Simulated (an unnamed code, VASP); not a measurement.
Two plane-wave programs on CsBr

```
Cs Br
1.0
    -0.23920    3.98064    3.98064
     3.98064   -0.23920    3.98064
     3.98064    3.98064   -0.23920
Cs Br
1 1
Direct
  0.99257 0.99257 0.99257
  0.25743 0.25743 0.25743
```

Change from the starting cell: epitaxial_111 strain +3.1%.

Alike in both runs: task single point; functional PBE; k mesh 6 × 6 × 6; occupations fermi-dirac, width 0.02 eV; no spin polarisation.

|  | VASP | unnamed code |
| --- | --- | --- |
| version | VASP 6.6.1 | unnamed code |
| potentials or method | VASP PAW PBE potentials, release 64 (Cs_sv, Br) | plane waves, PAW |
| plane-wave cutoff (eV) | 520 | 420 |
| valence electrons in the cell | 16 | 16 |

```tsv
	VASP	unnamed code	unnamed code less VASP
gap on the k mesh at the Fermi level (eV)	3.94	3.94	+0.002
pressure (GPa)	0.0	-0.1	-0.01
traceless stress, the component that is largest in VASP (GPa)	0.07	0.07	0.000
rms of the force components (eV/Å)	0.003	0.004	+0.0006
```

Atom by atom the forces differ by 0.001 eV/Å (rms over components). The functional is the same, so the differences come from potentials, cutoffs and numerics.

Neither program's run includes spin-orbit coupling.
